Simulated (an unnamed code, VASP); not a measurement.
## ZrBr: VASP beside the unnamed code

Contents of INCAR:

```
SYSTEM = ZrBr
PREC     = Accurate       ! precision mode
ENCUT    = 520            ! plane-wave cutoff, eV
EDIFF    = 1E-6           ! SCF threshold, eV
ISMEAR   = -1             ! smearing method
SIGMA    = 0.02           ! smearing width, eV
LREAL    = .False.        ! projectors in reciprocal space
LASPH    = .True.         ! aspherical terms in the spheres
NELM     = 80             ! most SCF steps
ALGO     = Normal         ! electronic algorithm
ISIF     = 2              ! what is computed and relaxed
LWAVE    = .False.        ! write WAVECAR
LCHARG   = .False.        ! write CHGCAR
NBANDS   = 27             ! bands
```

File KPOINTS:

```
regular mesh
0
Gamma
  10 10 10
  0 0 0
```

The input POSCAR:

```
ZrBr
1.0
    1.7865824152      1.0314838383      9.3570000000
   -1.7865824152      1.0314838383      9.3570000000
    0.0000000000     -2.0629676766      9.3570000000
Zr Br
2 2
Direct
    0.2092000000      0.2092000000      0.2092000000
    0.7908000000      0.7908000000      0.7908000000
    0.3917000000      0.3917000000      0.3917000000
    0.6083000000      0.6083000000      0.6083000000
```

Input for the unnamed code:

```yaml
crystal:
  lattice:
    - [1.7865824152, 1.0314838383, 9.357]
    - [-1.7865824152, 1.0314838383, 9.357]
    - [0.0, -2.0629676766, 9.357]
  atoms:
    - { symbol: Zr, position: [0.2092, 0.2092, 0.2092] }
    - { symbol: Zr, position: [0.7908, 0.7908, 0.7908] }
    - { symbol: Br, position: [0.3917, 0.3917, 0.3917] }
    - { symbol: Br, position: [0.6083, 0.6083, 0.6083] }
kpoints:
  mp_grid: { grid: [10, 10, 10] }
  band_path:
    path:
      - [0.0, 0.0, 0.0]
      - [0.5, 0.5, 0.5]
      - [0.8252319285, 0.1747680715, 0.5]
      - [0.5, -0.1747680716, 0.1747680715]
      - [0.5, 0.0, 0.0]
      - [0.0, 0.0, 0.0]
      - [0.3373840358, -0.3373840358, 0.0]
      - [0.6626159642, 0.0, 0.3373840358]
      - [0.5, 0.0, 0.5]
    npoints: 5
scf:
  occupations: { method: fermi_dirac, width: 0.02 }
hamiltonian:
  xc: lda
  pseudopotentials: { kind: all_electron, lapw: { basis_error: 0.0005 } }
output:
  forces: true
  stress: true
  eigenvalues: true
```

Change from the starting cell: equal xx and yy strain of +2 %.

Alike in both runs: task single point; functional LDA; k mesh 10 × 10 × 10; occupations fermi-dirac, width 0.02 eV; no spin polarisation.

|  | VASP | unnamed code |
| --- | --- | --- |
| version | VASP 6.6.1 | unnamed code |
| potentials or method | VASP PAW LDA potentials, release 64 (Zr_sv, Br), cutoff 520 eV | all-electron LAPW, scalar-relativistic |

```tsv
	VASP	unnamed code	unnamed code less VASP
pressure (GPa)	-5.6	-5.7	-0.10
traceless stress, the component that is largest in VASP (GPa)	0.71	0.69	-0.024
rms of the force components (eV/Å)	0.207	0.211	+0.0039
```

LDA's correlation is that of Perdew and Zunger in VASP and of Perdew and Wang (1992) in the unnamed code. Atom by atom the forces differ by 0.007 eV/Å (rms over components). The unnamed code ran all-electron here, and VASP with PAW potentials.

Cost of the runs:

- unnamed code: 215 s of wall time on 1 thread of an Arm Neoverse V1, started by `dft run input.yaml --threads 1 --pin off --max-ram 4096MiB --backend cpu --events-out ev --progress --plain --runs-dir out`.

Each time is that of a single run on a host shared with other jobs, which can slow it. A time includes anything else that the run computed. The unnamed code was a development build. These times show the scale of the cost.
